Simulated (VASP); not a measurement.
A run of VASP 6.6.1 is set up as follows.

File INCAR:

```
SYSTEM = AlAs
ALGO = Normal
EDIFF = 1E-6
ENCUT = 500
GGA = PE
GGA_COMPAT = .False.
ISIF = 2
ISMEAR = 0
LASPH = .True.
LCHARG = .False.
LREAL = .False.
LWAVE = .False.
NBANDS = 11
NELM = 120
PREC = Accurate
SIGMA = 0.02
```

KPOINTS

```
k-points
0
Gamma
  9 9 9
  0 0 0
```

POSCAR

```
AlAs
1.0
   -0.0238684012      2.8475002678      2.8475002678
    2.8475002678     -0.0238684012      2.8475002678
    2.8475002678      2.8475002678     -0.0238684012
Al As
1 1
Direct
   -0.0006115861     -0.0006115861     -0.0006115861
    0.2506115861      0.2506115861      0.2506115861
```

Potentials or basis: VASP PAW PBE potentials, release 64 (Al, As).

Launch:

```bash
$ cat potpaw_PBE.64/Al/POTCAR potpaw_PBE.64/As/POTCAR > POTCAR
$ mpirun -np 1 vasp_std > vasp.out
```

(1) Estimate the pressure.

(2) What does it give for the band gap on the k mesh?

Answers

(1) 0.5 GPa.

(2) 1.48 eV (least direct gap 1.75 eV).

Caveat: the cell differs from its parent crystal (strained cell).

Cost: the PBE single point behind this (2 atoms in its input) took 17 s on one MPI rank of Intel Xeon 6975P-C (Granite Rapids). The host was shared, so the time is rough.
